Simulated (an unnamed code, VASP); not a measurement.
## One calculation of LiSi2, two programs

```
Li Si
1.0
     1.60607    0.92727    4.85075
    -1.60607    0.92727    4.85075
     0.00000   -1.85453    4.85075
Li Si
1 2
Direct
  0.00000 0.00000 0.00000
  0.75000 0.75000 0.75000
  0.25000 0.25000 0.25000
```

Alike in both runs: task relaxation of cell and atoms; functional PBE; k mesh 6 × 6 × 6; occupations gaussian, width 0.1 eV; no spin polarisation.

```csv
,VASP,unnamed code
version,VASP 6.6.1,unnamed code
potentials or method,"VASP PAW PBE potentials, release 64 (Li_sv, Si)","scalar-relativistic, plane waves, PAW"
plane-wave cutoff (eV),600,420
valence electrons in the cell,11,11
```

The unnamed code gave:

```
gap on the k mesh at the Fermi level, each at its own relaxed structure (eV)  : none
relaxed volume (Å³/atom)                                                      : 15.98
relaxed length of the cell vector where the two differ most in proportion (Å) : 6.160
```

Question: Which values does VASP return?

Answer: gap on the k mesh at the Fermi level, each at its own relaxed structure (eV): none; relaxed volume (Å³/atom): 17.70; relaxed length of the cell vector where the two differ most in proportion (Å): 5.927.

A gap of «none» marks a metal or a gap that the smearing closes. One of these differences is far larger than is usual between the two programs; its cause wasn't traced.

The k mesh is coarse, so the values compare programs but aren't converged. Noted on VASP's run: the cutoff is under 1.25 times that of the potentials, so the pressure is a little rough; the volume moved by over 15 %.

How long it took:

|  | VASP | unnamed code |
| --- | --- | --- |
| wall time | not given | 12 s |
| run on | 1 core | 1 thread |
| processor | Intel Xeon 8259CL | Arm Neoverse V1 |
| launch command | `mpirun -np 1 vasp_std > vasp.out` | `dft run input.yaml --threads 1 --pin off --max-ram 2560MiB --backend cpu --events-out ev --progress --plain --runs-dir out` |

Each run was timed once on a shared host, so it is rough. The unnamed code's time covers its whole relaxation, of 10 steps. The unnamed code was a development build. These times show the scale of the cost.
